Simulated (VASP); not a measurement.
Runs of VASP 6.6.1 on ZnSe. The structure is cubic, space group F-43m (No. 216). The conventional cell has a = 5.665 Å, b = 5.665 Å, c = 5.665 Å, α = 90.00°, β = 90.00°, γ = 90.00°. Within 3.2 Å of Zn (site symmetry -43m) lie 4 Se at 2.45 Å. Within 3.2 Å of Se (site symmetry -43m) lie 4 Zn at 2.45 Å. 

```tsv
level	potentials or basis	k mesh	cutoff (eV)	gap on the mesh (eV)	pressure (GPa)
PBE	VASP PAW PBE potentials, release 64 (Zn, Se)	8 × 8 × 8	500	(b)	2.4
r2SCAN	VASP PAW PBE potentials, release 64 (Zn, Se)	4 × 4 × 4	550	1.86	0.4
LDA	VASP PAW LDA potentials, release 64 (Zn, Se)	4 × 4 × 4	500	1.05	-2.7
PBEsol	VASP PAW PBE potentials, release 64 (Zn, Se)	4 × 4 × 4	500	1.16	-0.4
LDA	VASP PAW LDA potentials, release 64 (Zn, Se)	2 × 2 × 2	500	(a)	2.8
```

Alike in all rows: no spin polarisation; cell as given; smearing gaussian 0.01 eV.

Q: Estimate the missing entries.

A: (a) 0.87; (b) 1.30.

Caveats: some runs use coarse meshes; the PAW data sets were made with another functional, which shifts forces and pressure a little (at least some runs).

A k mesh can miss the band edges, and the runs leave out spin-orbit coupling on Se.

Wall time of the runs with 2 atoms in the input: LDA single point (2 runs), 3.6 to 6.8 s each; PBEsol single point, 8.9 s; r2SCAN single point, 34 s; PBE single point, 38 s. They ran on one MPI rank of Intel Xeon Platinum 8259CL (Skylake/Cascade Lake). Each time covers all that its run computed. The hosts were shared with other jobs.
